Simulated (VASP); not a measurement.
Write the native input for VASP 6.6.1 that does the following.

* Task: relaxation of cell and atoms
* Functional: PBE
* Potentials or basis: VASP PAW PBE potentials, release 64 (Sm_3, H), 4f in core
* Cutoff: 500 eV
* k mesh: 6 × 6 × 4
* Occupations: gaussian, width 0.1 eV
* Spin: no spin polarisation
* Dipole correction: no
* Further INCAR settings: ALGO = Normal; EDIFF = 1e-07; IBRION = 2; EDIFFG = -0.04; NSW = 90; ISIF = 3

The structure of SmH3 lies in POSCAR:

```
SmH3
1.0
    5.3154008800      0.0000000000      0.0000000000
   -2.6577004400      4.6032721900      0.0000000000
    0.0000000000      0.0000000000      4.1598212100
Sm H
2 6
Direct
    0.3333333300      0.6666666700      0.7500000000
    0.6666666700      0.3333333300      0.2500000000
    0.1687322600      0.3374645100      0.2500000000
    0.6625354900      0.8312677400      0.2500000000
    0.1687322600      0.8312677400      0.2500000000
    0.8312677400      0.6625354900      0.7500000000
    0.3374645100      0.1687322600      0.7500000000
    0.8312677400      0.1687322600      0.7500000000
```

The cell was generated, and may not be a known phase.

One way to write it, as run:

INCAR

```
SYSTEM = SmH3
PREC = Accurate ; ENCUT = 500
EDIFF = 1E-7 ; ISMEAR = 0
SIGMA = 0.1 ; LREAL = .False.
LASPH = .True. ; NELM = 200
ALGO = Normal ; ISIF = 3
LWAVE = .False. ; LCHARG = .False.
GGA = PE ; IBRION = 2
NSW = 90 ; EDIFFG = -0.04
GGA_COMPAT = .False. ; NELMIN = 4
LMAXMIX = 6
```

KPOINTS

```
regular mesh
0
Gamma
  6 6 4
  0 0 0
```

Potentials or basis: VASP PAW PBE potentials, release 64 (Sm_3, H), 4f in core.

Run with:

```bash
$ cat potpaw_PBE.64/Sm_3/POTCAR potpaw_PBE.64/H/POTCAR > POTCAR
$ mpirun -np 1 vasp_std > vasp.out
```

Results of the run:

```json
{
 "Relaxed volume": "10.43 Å³/atom",
 "Relaxed cell": "a = 4.953 Å, b = 4.953 Å, c = 3.929 Å, α = 90.00°, β = 90.00°, γ = 120.00°",
 "Space group after relaxing (to 0.1 Å)": "P6_3/mmc (No. 194)",
 "Energy gained by relaxing": "143.1 meV/atom",
 "Ionic steps": "9",
 "Pressure after relaxing": "-0.1 GPa",
 "Largest force after relaxing": "0.004 eV/Å",
 "Band gap on the k mesh": "0.71 eV"
}
```

Caveat: the volume moved by over 15 % at a fixed basis, so the end points are rough; spin-orbit coupling is left out, which moves the levels of the heavy elements; the 4f electrons are frozen in the core, so they carry no moment and show no levels.

It took 3.9 min on 1 thread of Intel(R) Xeon(R) Platinum 8259CL CPU @ 2.50GHz (Skylake/Cascade Lake), on a shared host, peak memory 0.23 GiB.
